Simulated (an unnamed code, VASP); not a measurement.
WS2 in VASP and in the unnamed code

```xyz
6
Lattice="3.1459 0.0000 0.0000 -1.5729 2.7244 0.0000 0.0000 0.0000 23.9210" Properties=species:S:1:pos:R:3 pbc="T T T"
W     0.0000    1.8163   15.1797
W     1.5729    0.9081    8.7413
S     0.0000    1.8163    7.1511
S     1.5729    0.9081   13.5883
S     0.0000    1.8163   10.3327
S     1.5729    0.9081   16.7699
```

Change from the starting cell: strain +0.0150 x Voigt [0, 0, 1, 0, 0, 0], atoms carried along.

Alike in both runs: task single point; functional PBEsol; k mesh 12 × 12 × 2; occupations gaussian, width 0.05 eV; no spin polarisation.

|  | VASP | unnamed code |
| --- | --- | --- |
| version | VASP 6.6.1 | unnamed code |
| potentials or method | VASP PAW PBE potentials, release 64 (W_sv, S) | scalar-relativistic, plane waves, PAW |
| plane-wave cutoff (eV) | 520 | 420 |
| valence electrons in the cell | 52 | 52 |

```tsv
	VASP	unnamed code	unnamed code less VASP
gap on the k mesh at the Fermi level (eV)	1.58	1.57	-0.012
least direct gap on the mesh (eV)	1.97	1.96	-0.004
rms of the force components (eV/Å)	0.208	0.218	+0.0099
```

VASP's potentials were made for PBE, not for PBEsol. Atom by atom the forces differ by 0.010 eV/Å (rms over components).

Spin-orbit coupling is off throughout.

Cost of the runs:

- unnamed code: 10 s of wall time on 1 thread of an Intel Xeon Platinum 8488C (Sapphire Rapids), started by `dft run input.yaml --threads 1 --pin off --max-ram 2560MiB --backend cpu --events-out ev --progress --plain --runs-dir out`.

Each time is that of a single run on a shared host, so it is rough. A time includes anything else that the run computed. The unnamed code was a development build. These times show the scale of the cost.
